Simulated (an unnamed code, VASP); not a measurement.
Hf6MgO16: VASP beside the unnamed code

```
Hf Mg O
1.0
     0.00000    5.06907    5.10110
     5.29363    0.00000    5.10110
     5.29363    5.06907    0.00000
Hf Mg O
6 1 16
Direct
  0.22633 0.99763 0.00621
  0.80770 0.97743 0.47836
  0.21570 0.01563 0.50998
  0.70684 0.52673 0.99898
  0.23766 0.47336 0.47754
  0.80825 0.04648 0.92226
  0.28714 0.49846 0.99955
  0.04586 0.32174 0.04787
  0.53290 0.87997 0.56131
  0.26041 0.34304 0.85108
  0.90363 0.97716 0.17450
  0.19912 0.33674 0.32318
  0.52966 0.89463 0.75745
  0.35503 0.65391 0.13181
  0.86601 0.12481 0.60191
  0.16295 0.85849 0.38625
  0.62197 0.35980 0.92888
  0.49757 0.98272 0.09358
  0.91877 0.62937 0.68326
  0.11248 0.19098 0.72837
  0.68795 0.76691 0.10528
  0.13152 0.80746 0.84550
  0.58303 0.31561 0.38809
```

Alike in both runs: functional PBE; k mesh 1 × 1 × 1; occupations fermi-dirac, width 0.01 eV; no spin polarisation.

The unnamed code relaxed the structure, and its values are those at the end. VASP's run is a single point on that final structure, the one shown.

|  | VASP | unnamed code |
| --- | --- | --- |
| version | VASP 6.6.1 | unnamed code |
| potentials or method | VASP PAW PBE potentials, release 64 (Hf_pv, Mg, O), cutoff 520 eV | plane-wave PAW DFT |
| valence electrons in the cell | 158 | 262 |

|  | VASP | unnamed code | unnamed code less VASP |
| --- | --- | --- | --- |
| rms of the force components (eV/Å) | 0.079 | 0.005 | -0.0746 |

VASP's potentials hold 158 valence electrons a cell and the unnamed code's 262, so a difference there can come from the potentials and not from the codes.

Spin-orbit coupling is off throughout.

Time and hardware:

|  | VASP | unnamed code |
| --- | --- | --- |
| wall time | not given | 44 s |
| run on | 1 core | 2 threads |
| processor | Intel Xeon Platinum 8259CL (Skylake/Cascade Lake) | AMD EPYC 7R13 (Zen 3) |
| GPUs | none | 1 NVIDIA H100 GPU |
| launch command | `mpirun -np 1 vasp_gam > vasp.out` | not recorded |

Each time is that of a single run on a shared host, so it is rough. The unnamed code's time covers its whole relaxation, of 40 steps. The unnamed code was a development build.
